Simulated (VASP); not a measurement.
Write the native input for VASP 6.6.1 that does the following.

| Quantity | Value |
| --- | --- |
| Task | single point |
| Functional | PBEsol |
| Potentials or basis | VASP PAW PBE potentials, release 64 (Au) |
| Cutoff | 520 eV |
| k mesh | 18 × 18 × 10 |
| Occupations | gaussian, width 0.15 eV |
| Spin | no spin polarisation |
| Dipole correction | no |
| Further INCAR settings | ALGO = Fast; EDIFF = 1e-06; NBANDS = 18 |

The structure of Au lies in POSCAR:

```
Au
1.0
    2.9869983627      0.0000000000      0.0000000000
   -1.4934991814      2.5868164632      0.0000000000
    0.0000000000      0.0000000000      4.8800000000
Au
2
Direct
    0.3333333333      0.6666666667      0.7500000000
    0.6666666667      0.3333333333      0.2500000000
```

This isn't the form of Au at room conditions, which is fcc.

This cell differs from its parent crystal: strain +0.030 along x and y, +0.000 along z.

These files were run (other wordings do the same):

INCAR

```
PREC = Accurate
ENCUT = 520
EDIFF = 1E-6
ISMEAR = 0
SIGMA = 0.15
LREAL = False
LASPH = True
NELM = 100
ALGO = Fast
ISIF = 2
LWAVE = False
LCHARG = False
GGA = PS
NBANDS = 18
```

KPOINTS

```
Automatic mesh
0
Gamma
  18 18 10
```

Potentials or basis: VASP PAW PBE potentials, release 64 (Au).

Launch:

```bash
$ cat potpaw_PBE.64/Au/POTCAR > POTCAR
$ mpirun -np 1 vasp_std > vasp.out
```

Results of the run:

```json
{
 "Pressure": "-13.1 GPa",
 "Band gap on the k mesh": "zero (bands 11 and 12 overlap by 6.16 eV)"
}
```

Caveat: the cell differs from its parent crystal (strain +0.030 along x and y, +0.000 along z); the cell stands under tension; the PAW data sets were made with another functional, which shifts forces and pressure a little; spin-orbit coupling is left out, which moves the levels of the heavy elements.

Run time: 93 s on 1 thread of AMD EPYC 7R13 Processor (Zen 3), on a shared host, peak memory 0.21 GiB.
